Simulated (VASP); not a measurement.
Input of a VASP 6.6.1 run:

The input INCAR:

```
PREC = Accurate ; ENCUT = 520
EDIFF = 1E-7 ; ISMEAR = 0
SIGMA = 0.15 ; LREAL = F
LASPH = T ; NELM = 80
ALGO = Fast ; ISIF = 2
LWAVE = F ; LCHARG = T
GGA = PE ; IVDW = 12
LELF = T ; LVHAR = T
NBANDS = 30
```

KPOINTS

```
Automatic mesh
0
Gamma
  14 14 14
```

File POSCAR:

```
Ga3Sb
1.0
   -2.4189076334      2.4189076334      3.7110880911
    2.4189076334     -2.4189076334      3.7110880911
    2.4189076334      2.4189076334     -3.7110880911
Ga Sb
3 1
Direct
    0.7500000000      0.2500000000      0.5000000000
    0.2500000000      0.7500000000      0.5000000000
    0.5000000000      0.5000000000      0.0000000000
    0.0000000000      0.0000000000      0.0000000000
```

Potentials or basis: VASP PAW PBE potentials, release 64 (Ga_d, Sb).

The run is started by

```bash
$ cat potpaw_PBE.64/Ga_d/POTCAR potpaw_PBE.64/Sb/POTCAR > POTCAR
$ mpirun -np 1 vasp_std > vasp.out
```

(1) What does it give for the band gap on the k mesh?

(2) What does it give for the pressure?

(3) Predict the dispersion energy per atom.

Answers

(1) zero (bands 22 and 23 overlap by 4.07 eV).

(2) -2.0 GPa.

(3) -0.342 eV.

Caveat: spin-orbit coupling is left out, which moves the levels of the heavy elements.

The PBE+D3(BJ) single point behind this (4 atoms in its input) took 6.8 min (wall time) on one MPI rank of Intel Xeon 6975P-C (Granite Rapids). The host was shared with other jobs.
